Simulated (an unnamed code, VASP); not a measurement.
## ZrN: VASP beside the unnamed code

```xyz
2
Lattice="0.0000 2.2842 2.2842 2.2842 0.0000 2.2842 2.2842 2.2842 0.0000" Properties=species:S:1:pos:R:3 pbc="T T T"
Zr    0.0000    0.0000    0.0000
N     2.2842    2.2842    2.2842
```

Alike in both runs: task electric field gradients; functional PBE; k mesh 18 × 18 × 18; occupations fermi-dirac, width 0.05 eV; non-collinear spin, spin-orbit coupling.

|  | VASP | unnamed code |
| --- | --- | --- |
| version | VASP 6.6.1 | unnamed code |
| potentials or method | VASP PAW PBE potentials, release 64 (Zr_sv, N) | plane-wave PAW |
| plane-wave cutoff (eV) | 520 | 420 |
| valence electrons in the cell | 17 | 17 |

|  | VASP | unnamed code | unnamed code less VASP |
| --- | --- | --- | --- |
| pressure (GPa) | 4.7 | 4.4 | -0.28 |

How long it took:

|  | VASP | unnamed code |
| --- | --- | --- |
| wall time | not given | 58 s |
| run on | 1 core | 1 thread |
| processor | Intel Xeon 8259CL | Intel Xeon at 2.5 GHz (Skylake/Cascade Lake) |
| launch command | `mpirun -np 1 vasp_ncl > vasp.out` | `dft run input.yaml --threads 1 --pin off --max-ram 3072MiB --backend cpu --events-out ev --progress --plain --runs-dir out` |

Each run was timed once on a host shared with other jobs, which can slow it. A run may also have computed things that aren't shown. The unnamed code was a development build. These times show the scale of the cost.
